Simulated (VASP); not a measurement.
# MgO (R-3m) in VASP: notebook

The runs below take MgO through single point, relaxation of the atoms, with PBEsol.

Program: VASP 6.6.1. These are calculated values, not measurements. Logs are shortened: lines on timing, memory, paths and dates and some standing lists are left out, and cuts for length are marked.

### Step 1. The cell of the first run

It takes space group R-3m (No. 166, trigonal). The conventional cell has a = 3.010 Å, b = 3.010 Å, c = 7.275 Å, α = 90.00°, β = 90.00°, γ = 120.00°. Mg (site symmetry -3m) has 6 O at 2.12 Å within 2.8 Å. Within 2.8 Å of O (site symmetry -3m) lie 6 Mg at 2.12 Å.

### Step 2. Single point, PBEsol (strained cell)

The input, INCAR:

```
SYSTEM = MgO
  PREC = Accurate
  ENCUT = 600
  EDIFF = 1E-6
  ISMEAR = 0
  SIGMA = 0.02
  LREAL = .False.
  LASPH = .True.
  NELM = 120
  ALGO = Normal
  ISIF = 2
  LWAVE = .False.
  LCHARG = .False.
  GGA = PS
  NBANDS = 11
  GGA_COMPAT = .False.
```

The input, KPOINTS:

```
regular mesh
0
Gamma
  9 9 9
  0 0 0
```

The input, POSCAR:

```
MgO
1.0
   -0.0189064053      2.1095454558      2.1095454558
    2.1095454558     -0.0189064053      2.1095454558
    2.1095454558      2.1095454558     -0.0189064053
Mg O
1 1
Direct
    0.0000000000      0.0000000000      0.0000000000
    0.5000000000      0.5000000000      0.5000000000
```

Potentials or basis: VASP PAW PBE potentials, release 64 (Mg, O).

Run with:

```console
cat potpaw_PBE.64/Mg/POTCAR potpaw_PBE.64/O/POTCAR > POTCAR
mpirun -np 1 vasp_std > vasp.out
```

OUTCAR:

```text
SYSTEM = MgO
   PREC = Accurate
   ENCUT = 600
   EDIFF = 1E-6
   ISMEAR = 0
   LREAL = .False.
   LASPH = .True.
   NELM = 120
   ISIF = 2
   GGA = PS

 ion  position               nearest neighbor table
   1  0.000  0.000  0.000-   2 2.12   2 2.12   2 2.12   2 2.12   2 2.12   2 2.12
   2  0.500  0.500  0.500-   1 2.12   1 2.12   1 2.12   1 2.12   1 2.12   1 2.12

  LATTYP: Found a trigonal (rhomboedric) cell.
 ALAT       =     2.9834077013
 COS(alpha) =     0.4910179676

  Lattice vectors:

 A1 = (  -0.0189064053,   2.1095454558,   2.1095454558)
 A2 = (   2.1095454558,  -0.0189064053,   2.1095454558)
 A3 = (   2.1095454558,   2.1095454558,  -0.0189064053)

Analysis of symmetry for initial positions (statically):
=====================================================================
 Subroutine PRICEL returns:
 Original cell was already a primitive cell.

 Routine SETGRP: Setting up the symmetry group for a
 trigonal (rhombohedral) supercell.

 Subroutine GETGRP returns: Found 12 space group operations
 (whereof 12 operations were pure point group operations)
 out of a pool of 12 trial point group operations.

The static configuration has the point symmetry D_3d.

Analysis of symmetry for dynamics (positions and initial velocities):
=====================================================================
 Subroutine PRICEL returns:
 Original cell was already a primitive cell.

 Routine SETGRP: Setting up the symmetry group for a
 trigonal (rhombohedral) supercell.

 Subroutine GETGRP returns: Found 12 space group operations
 (whereof 12 operations were pure point group operations)
 out of a pool of 12 trial point group operations.

The dynamic configuration has the point symmetry D_3d.

 Subroutine INISYM returns: Found 12 space group operations
 (whereof 12 operations are pure point group operations),
 and found     1 'primitive' translations

----------------------------------------------------------------------------------------

                                     Primitive cell

  volume of cell :      19.0281

  direct lattice vectors                    reciprocal lattice vectors
    -0.018906405  2.109545456  2.109545456    -0.233855106  0.235969943  0.235969943
     2.109545456 -0.018906405  2.109545456     0.235969943 -0.233855106  0.235969943
     2.109545456  2.109545456 -0.018906405     0.235969943  0.235969943 -0.233855106

  length of vectors
     2.983407701  2.983407701  2.983407701     0.407494587  0.407494587  0.407494587

  position of ions in fractional coordinates (direct lattice)
     0.000000000  0.000000000  0.000000000
     0.500000000  0.500000000  0.500000000

  ion indices of the primitive-cell ions
   primitive index   ion index
                 1           1
                 2           2

----------------------------------------------------------------------------------------

 KPOINTS: regular mesh

Automatic generation of k-mesh.
 Grid dimensions read from file:
 generate k-points for:    9    9    9

 Generating k-lattice:

  Cartesian coordinates                     Fractional coordinates (reciprocal lattice)
    -0.025983901  0.026218883  0.026218883     0.111111111 -0.000000000 -0.000000000
     0.026218883 -0.025983901  0.026218883    -0.000000000  0.111111111 -0.000000000
     0.026218883  0.026218883 -0.025983901    -0.000000000 -0.000000000  0.111111111

  Length of vectors
     0.045277176  0.045277176  0.045277176

  Shift w.r.t. Gamma in fractional coordinates (k-lattice)
     0.000000000  0.000000000  0.000000000

 Subroutine IBZKPT returns following result:
 ===========================================

 Found     85 irreducible k-points:

 Following reciprocal coordinates:
            Coordinates               Weight
  0.000000  0.000000  0.000000      1.000000
  0.111111 -0.000000 -0.000000      6.000000
  0.222222  0.000000  0.000000      6.000000
  0.333333  0.000000  0.000000      6.000000
  0.444444  0.000000  0.000000      6.000000
  0.111111  0.111111 -0.000000      6.000000
[... 16 lines left out ...]
 -0.333333  0.333333  0.000000      6.000000
  0.444444  0.444444  0.000000      6.000000
 [... further k-points ...]
   k-points           NKPTS =     85   k-points in BZ     NKDIM =     85   number of bands    NBANDS=     11
   number of dos      NEDOS =    301   number of ions     NIONS =      2
   total plane-waves  NPLWV =  13824
   dimension x,y,z NGX =    24 NGY =   24 NGZ =   24
   dimension x,y,z NGXF=    48 NGYF=   48 NGZF=   48
   ions per type =               1   1
   NGX,Y,Z   is equivalent  to a cutoff of  13.37, 13.37, 13.37 a.u.
   NGXF,Y,Z  is equivalent  to a cutoff of  26.75, 26.75, 26.75 a.u.
 SYSTEM =  MgO
   PREC   = accura    normal or accurate (medium, high low for compatibility)
   ISTART =      0    job   : 0-new  1-cont  2-samecut
   ICHARG =      2    charge: 1-file 2-atom 10-const
   ISPIN  =      1    spin polarized calculation?
   LNONCOLLINEAR =      F non collinear calculations
   LSORBIT =      F    spin-orbit coupling
   LASPH  =      T    aspherical Exc in radial PAW
   ENCUT  =  600.0 eV  44.10 Ry    6.64 a.u.   5.96  5.96  5.96*2*pi/ulx,y,z
   NELM   =    120;   NELMIN=  2; NELMDL= -5     # of ELM steps
   EDIFF  = 0.1E-05   stopping-criterion for ELM
   LREAL  =      F    real-space projection
   EDIFFG = 0.1E-04   stopping-criterion for IOM
   NSW    =      0    number of steps for IOM
   IBRION =     -1    ionic relax: 0-MD 1-quasi-New 2-CG
   NFREE  =      0    steps in history (QN), initial steepest desc. (CG)
   ISIF   =      2    stress and relaxation
   ISYM   =      2    0-nonsym 1-usesym 2-fastsym
   POTIM  = 0.5000    time-step for ionic-motion
   TEBEG  =    0.0;   TEEND  =   0.0 temperature during run
   PSTRESS=    0.0 pullay stress
   NELECT =       8.0000    total number of electrons
   NUPDOWN=      -1.0000    fix difference up-down
   EMIN   =  10.00;   EMAX   =-10.00  energy-range for DOS
   EFERMI =   0.00;   METHOD = LEGACY
   ISMEAR =     0;   SIGMA  =   0.02  broadening in eV -4-tet -1-fermi 0-gaus
   EFERMI_NEDOS =   21; number of points for ismear=-14 and -15
   IALGO  =     38    algorithm
   IMIX   =      4    mixing-type and parameters
     AMIX     =   0.40;   BMIX     =  1.00
     AMIX_MAG =   1.60;   BMIX_MAG =  1.00
  volume/ion in A,a.u.               =       9.51        64.20
  Fermi-wavevector in a.u.,A,eV,Ry     =   1.226421  2.317599 20.464629  1.504108
  Thomas-Fermi vector in A             =   2.361422
   LORBIT       =      0    0 simple, 1 ext, 2 COOP (PROOUT), +10 PAW based schemes
   GGA     = PS    functional components
   LHFCALC =     F    Hartree Fock is set to
   AEXX    =    0.0000 exact exchange contribution
   IVDW    =     0    specifies the selected vdW correction
   LEPSILON=     F    determine dielectric tensor
   LRPA    =     F    only Hartree local field effects (RPA)
 non-spin polarized calculation
 Gauss-broadening in eV      SIGMA  =   0.02
  energy-cutoff  :      600.00
  volume of cell :       19.03
 maximum number of plane-waves:       645
   NGX = 11   NGY = 11   NGZ = 11

 number of electron       8.0000004 magnetization

 Free energy of the ion-electron system (eV)
  ---------------------------------------------------
  ext. energy  EPLUGINS =         0.00000000
  ---------------------------------------------------
  free energy    TOTEN  =       -12.51009127 eV

  energy without entropy =      -12.51009127  energy(sigma->0) =      -12.51009127

 E-fermi :   3.1742     XC(G=0): -11.2217

 val. band max:        2.9954258999   @ k =   0.0000   0.0000   0.0000
 cond. band min:       7.3872993593   @ k =   0.0000   0.0000   0.0000
 fundamental gap:      4.3918734594
 Fermi energy:         3.1742461487

 k-point     1 :       0.0000    0.0000    0.0000
  band No.  band energies     occupation
      1     -14.1812      2.00000
      2       2.8972      2.00000
      3       2.8972      2.00000
      4       2.9954      2.00000
      5       7.3873      0.00000
      6      18.3324      0.00000
      7      18.3324      0.00000
      8      18.7270      0.00000
      9      22.2508      0.00000
     10      24.1210      0.00000
     11      24.1210      0.00000

 k-point     2 :       0.1111   -0.0000   -0.0000
  band No.  band energies     occupation
      1     -14.0542      2.00000
      2       2.1170      2.00000
      3       2.8182      2.00000
      4       2.9039      2.00000
      5       8.1477      0.00000
      6      16.9566      0.00000
      7      18.6231      0.00000
      8      18.9632      0.00000
      9      23.2244      0.00000
     10      23.3127      0.00000
     11      24.1375      0.00000

 k-point     3 :       0.2222    0.0000    0.0000
  band No.  band energies     occupation
      1     -13.7127      2.00000
      2       0.6235      2.00000
      3       2.6257      2.00000
      4       2.7054      2.00000
      5       9.4725      0.00000
      6      15.4233      0.00000
      7      19.1505      0.00000
      8      19.4183      0.00000
      9      22.5527      0.00000
     10      22.7818      0.00000
     11      24.6893      0.00000
[... 267 lines left out ...]
 k-point    23 :      -0.3333    0.3333    0.0000
  band No.  band energies     occupation
      1     -12.6942      2.00000
      2      -0.2990      2.00000
      3      -0.1328      2.00000
      4       1.9854      2.00000
      5      13.0087      0.00000
      6      14.8552      0.00000
      7      15.1011      0.00000
      8      20.4403      0.00000
      9      21.2728      0.00000
     10      25.8442      0.00000
     11      30.0396      0.00000

 k-point    24 :       0.4444    0.4444    0.0000
  band No.  band energies     occupation
      1     -12.7039      2.00000
      2      -1.0701      2.00000
      3       1.5700      2.00000
      4       1.6769      2.00000
      5      11.9177      0.00000
      6      12.6071      0.00000
      7      15.7202      0.00000
      8      21.3155      0.00000
      9      21.5037      0.00000
     10      28.0277      0.00000
     11      29.0826      0.00000

 [... further k-points ...]

------------------------ aborting loop because EDIFF is reached ----------------------------------------

  FORCE on cell =-STRESS in cart. coord.  units (eV):
  Direction    XX          YY          ZZ          XY          YZ          ZX
  --------------------------------------------------------------------------------------
  -------------------------------------------------------------------------------------
  Total       -0.3930782     -0.3930782     -0.3930782      0.1486014      0.1486014      0.1486014
  in kB      -33.0973730    -33.0973730    -33.0973730     12.5123080     12.5123080     12.5123080
  external PRESSURE =     -33.0973730 kB  Pullay stress =       0.0000000 kB

 VOLUME and BASIS-vectors are now :
 -----------------------------------------------------------------------------
  energy-cutoff  :      600.00
  volume of cell :       19.03
      direct lattice vectors                 reciprocal lattice vectors
    -0.018906405  2.109545456  2.109545456    -0.233855106  0.235969943  0.235969943
     2.109545456 -0.018906405  2.109545456     0.235969943 -0.233855106  0.235969943
     2.109545456  2.109545456 -0.018906405     0.235969943  0.235969943 -0.233855106

 POSITION                                       TOTAL-FORCE (eV/Angst)
 -----------------------------------------------------------------------------------
      0.00000      0.00000      0.00000        -0.000000      0.000000      0.000000
      2.10009      2.10009      2.10009         0.000000     -0.000000     -0.000000
 -----------------------------------------------------------------------------------
    total drift:                               -0.000000     -0.000000      0.000000

  FREE ENERGIE OF THE ION-ELECTRON SYSTEM (eV)
  ---------------------------------------------------
  free  energy   TOTEN  =       -12.5100912670 eV

  energy  without entropy=      -12.5100912670  energy(sigma->0) =      -12.51009127
```

Wall time 9.2 s (1 thread of Intel Xeon 8481C, shared host); peak memory 0.15 GiB.

Results:

| Item | Value |
| --- | --- |
| Free energy | -12.5101 eV |
| Pressure | -3.3 GPa |
| Band gap on the k mesh | 4.39 eV |

Caveat: the cell differs from its parent crystal (strained cell); the cell stands under tension; the PAW data sets were made with another functional, which shifts forces and pressure a little.

(Continued in part 2 of 2.)
